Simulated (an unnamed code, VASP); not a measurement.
**HfAl3N in VASP and in the unnamed code**

```
Hf Al N
1.0
     5.13184    0.00000    0.00000
    -2.56592    4.44431    0.00000
     0.00000    0.00000    4.14528
Hf Al N
1 3 1
Cartesian
  0.0000 0.0000 2.0726
  2.5659 0.0000 0.0000
  -1.2830 2.2222 0.0000
  1.2830 2.2222 0.0000
  0.0000 0.0000 0.0000
```

Alike in both runs: functional PBE; k mesh 12 × 12 × 10; occupations gaussian, width 0.1 eV; no spin polarisation.

The unnamed code relaxed the structure, and its values are those at the end. VASP's run is a single point on that final structure, the one shown.

```csv
,VASP,unnamed code
version,VASP 6.6.1,unnamed code
potentials or method,"VASP PAW PBE potentials, release 64 (Hf_pv, Al, N)","scalar-relativistic, plane waves, PAW"
plane-wave cutoff (eV),520,420
valence electrons in the cell,24,40
```

```tsv
	VASP	unnamed code	unnamed code less VASP
gap on the k mesh at the Fermi level (eV)	none	none	-
pressure (GPa)	-0.3	0.0	+0.29
```

A gap of «none» marks a metal or a gap that the smearing closes. The functional is the same, so the differences come from potentials, cutoffs and numerics. VASP's potentials hold 24 valence electrons a cell and the unnamed code's 40, so a difference there can come from the potentials and not from the codes.

Neither program's run includes spin-orbit coupling.

Time and hardware:

- unnamed code: 81 s of wall time on 1 thread of an Intel Xeon at 2.7 GHz, started by `dft run input.yaml --threads 1 --pin off --max-ram 2560MiB --backend cpu --events-out ev --progress --plain --runs-dir out`.

Each time is that of a single run on a host shared with other jobs, which can slow it. The unnamed code's time covers its whole relaxation, of 5 steps. The unnamed code was a development build.
